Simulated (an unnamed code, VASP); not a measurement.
## MnO in VASP and in the unnamed code

```
Mn O
1.0
     3.37170    0.00000    0.00000
    -1.68585    2.91998    0.00000
     0.00000    0.00000    5.38550
Mn O
2 2
Cartesian
  0.0000 1.9467 0.0590
  1.6859 0.9733 2.7518
  0.0000 1.9467 2.0221
  1.6859 0.9733 4.7148
```

Alike in both runs: task single point; functional PBE; k mesh 8 × 8 × 4; occupations gaussian, width 0.05 eV; collinear spin; Hubbard terms Mn d U = 3.9 eV.

```csv
,VASP,unnamed code
version,VASP 6.6.1,unnamed code
potentials or method,"VASP PAW PBE potentials, release 64 (Mn_pv, O)","scalar-relativistic, plane waves, PAW"
plane-wave cutoff (eV),520,420
valence electrons in the cell,38,42
```

```tsv
	VASP	unnamed code	unnamed code less VASP
gap on the k mesh at the Fermi level (eV)	0.13	0.09	-0.035
least direct gap on the mesh (eV)	0.13	0.09	-0.035
pressure (GPa)	10.8	11.0	+0.16
traceless stress, the component that is largest in VASP (GPa)	6.72	6.58	-0.142
rms of the force components (eV/Å)	0.517	0.500	-0.0170
net moment per atom (μB)	2.50	2.50	0.000
size of the moment on the site where the two differ most (μB)	4.58	3.95	-0.635
```

Site moments also hang on the region over which each program counts them. The programs project onto different local orbitals, so the same U acts differently, and such runs can settle in different states. Atom by atom the forces differ by 0.017 eV/Å (rms over components). VASP's potentials hold 38 valence electrons a cell and the unnamed code's 42, so a difference there can come from the potentials and not from the codes. The unnamed code's warnings: saved state not lowest, stability check not made.

Cost of the runs:

- unnamed code: 2.7 s of wall time on 4 threads of an Arm Neoverse V1, started by `dft run input.yaml --threads 4 --pin off --max-ram 8192MiB --backend cpu --events-out ev --progress --plain --runs-dir out`.

Each run was timed once on a host shared with other jobs, which can slow it. A time includes anything else that the run computed. The unnamed code was a development build.
